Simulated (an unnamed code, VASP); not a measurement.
## N in VASP and in the unnamed code

File POSCAR:

```
N
1.0
    3.9609755119      0.0000000000      0.0000000000
    0.0000000000      3.9609755119      0.0000000000
    0.0000000000      0.0000000000      5.1331776349
N
4
Direct
    0.9024068522      0.9024068522      0.0000000000
    0.5975931478      0.4024068522      0.5000000000
    0.0975931478      0.0975931478      0.0000000000
    0.4024068522      0.5975931478      0.5000000000
```

The input INCAR.step1:

```
SYSTEM = N
ALGO     = Normal         ! electronic algorithm
EDIFF    = 1E-5           ! SCF threshold, eV
ENCUT    = 520            ! plane-wave cutoff, eV
GGA      = PE             ! functional
ISIF     = 2              ! what is computed and relaxed
ISMEAR   = 0              ! smearing method
LASPH    = .True.         ! aspherical terms in the spheres
LCHARG   = .False.        ! write CHGCAR
LREAL    = .False.        ! projectors in reciprocal space
LWAVE    = .True.         ! write WAVECAR
NBANDS   = 18             ! bands
NELM     = 80             ! most SCF steps
PREC     = Accurate       ! precision mode
SIGMA    = 0.01           ! smearing width, eV
```

The input INCAR.step2:

```
SYSTEM = N
ALGO     = Normal         ! electronic algorithm
EDIFF    = 1E-6           ! SCF threshold, eV
ENCUT    = 520            ! plane-wave cutoff, eV
GGA      = PE             ! functional
HFSCREEN = 0.2079         ! screening, 1/A
ISIF     = 2              ! what is computed and relaxed
ISMEAR   = 0              ! smearing method
ISTART   = 1            
LASPH    = .True.         ! aspherical terms in the spheres
LCHARG   = .False.        ! write CHGCAR
LHFCALC  = .True.         ! exact exchange
LREAL    = .False.        ! projectors in reciprocal space
LWAVE    = .False.        ! write WAVECAR
NBANDS   = 18             ! bands
NELM     = 80             ! most SCF steps
PREC     = Accurate       ! precision mode
PRECFOCK = Normal       
SIGMA    = 0.01           ! smearing width, eV
```

File KPOINTS:

```
k-points
0
Gamma
  4 4 2
  0 0 0
```

Input for the unnamed code:

```yaml
crystal:
  lattice:
    - [3.9609755119, 0.0, 0.0]
    - [0.0, 3.9609755119, 0.0]
    - [0.0, 0.0, 5.1331776349]
  atoms:
    - { symbol: "N", position: [0.9024068522, 0.9024068522, 0.0] }
    - { symbol: "N", position: [0.5975931478, 0.4024068522, 0.5] }
    - { symbol: "N", position: [0.0975931478, 0.0975931478, 0.0] }
    - { symbol: "N", position: [0.4024068522, 0.5975931478, 0.5] }
kpoints:
  mp_grid: { grid: [4, 4, 2] }
hamiltonian:
  xc: hse06
scf:
  occupations: { method: fixed }
  n_extra_bands: 5
output:
  forces: true
  stress: true
  eigenvalues: true
  write_density: true
  write_potential: true
  elf: true
  volumetric_format: npy
```

Alike in both runs: task single point; functional HSE06; k mesh 4 × 4 × 2; no spin polarisation.

|  | VASP | unnamed code |
| --- | --- | --- |
| version | VASP 6.6.1 | unnamed code |
| potentials or method | VASP PAW PBE potentials, release 64 (N) | plane waves, PAW |
| plane-wave cutoff (eV) | 520 | 420 |
| occupations | gaussian, width 0.01 eV | fixed |
| valence electrons in the cell | 20 | 20 |

```csv
,VASP,unnamed code,unnamed code less VASP
gap on the k mesh at the Fermi level (eV),9.06,9.12,+0.065
pressure (GPa),2.7,-0.3,-2.98
"traceless stress, the component that is largest in VASP (GPa)",-2.11,1.23,+3.335
rms of the force components (eV/Å),0.851,0.479,-0.3716
```

Atom by atom the forces differ by 1.330 eV/Å (rms over components). The unnamed code's warnings: stress exchange threshold loose, stress scf threshold loose.

The k mesh is coarse, so the values compare programs but aren't converged. Noted on VASP's run: the standard files for N, O and F lose accuracy on very short bonds.

Cost of the runs:

- unnamed code: 11 s of wall time on 4 threads of an Arm Neoverse N1, started by `dft run input.yaml --threads 4 --pin off --max-ram 4608MiB --backend cpu --events-out ev --progress --plain --runs-dir out`.

Each time is that of a single run on a host shared with other jobs, which can slow it. A time includes anything else that the run computed. The unnamed code was a development build.
